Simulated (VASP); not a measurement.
Write the native input for VASP 6.6.1 that does the following.

| Item | Value |
| --- | --- |
| Task | single point |
| Functional | PBE |
| Potentials or basis | VASP PAW PBE potentials, release 64 (Ga_d, P) |
| Cutoff | 500 eV |
| k mesh | 4 × 4 × 4 |
| Occupations | gaussian, width 0.01 eV |
| Spin | no spin polarisation |
| Dipole correction | no |
| Further INCAR settings | ALGO = Normal; EDIFF = 1e-06; NBANDS = 16 |

The structure of GaP lies in POSCAR:

```
GaP
1.0
   -0.0760030886      2.7311581774      2.7311581774
    2.7311581774     -0.0760030886      2.7311581774
    2.7311581774      2.7311581774     -0.0760030886
Ga P
1 1
Direct
   -0.0017104859     -0.0017104859     -0.0017104859
    0.2517104859      0.2517104859      0.2517104859
```

This cell differs from its parent crystal: epitaxial 111 strain +3.0%.

The input as run:

INCAR

```
SYSTEM = GaP
PREC = Accurate
ENCUT = 500
EDIFF = 1E-6
ISMEAR = 0
SIGMA = 0.01
LREAL = .FALSE.
LASPH = .TRUE.
NELM = 120
ALGO = Normal
ISIF = 2
LWAVE = .FALSE.
LCHARG = .TRUE.
GGA = PE
LELF = .TRUE.
LVHAR = .TRUE.
NBANDS = 16
GGA_COMPAT = .FALSE.
```

KPOINTS

```
regular mesh
0
G
  4 4 4
  0 0 0
```

Potentials or basis: VASP PAW PBE potentials, release 64 (Ga_d, P).

The run is started by

```console
$ cat potpaw_PBE.64/Ga_d/POTCAR potpaw_PBE.64/P/POTCAR > POTCAR
$ mpirun -np 1 vasp_std > vasp.out
```

Results of the run:

```yaml
Pressure: -0.9 GPa
Largest_force: 0.008 eV/Å
Band_gap_on_the_k_mesh: 0.96 eV, indirect (least direct gap 1.21 eV)
```

Caveat: the k points lie up to 0.49 Å⁻¹ apart; the cell differs from its parent crystal (epitaxial 111 strain +3.0%).

Wall time 8.9 s on 1 thread of AMD EPYC 9R45 (Zen 5), on a shared host, peak memory 0.12 GiB.
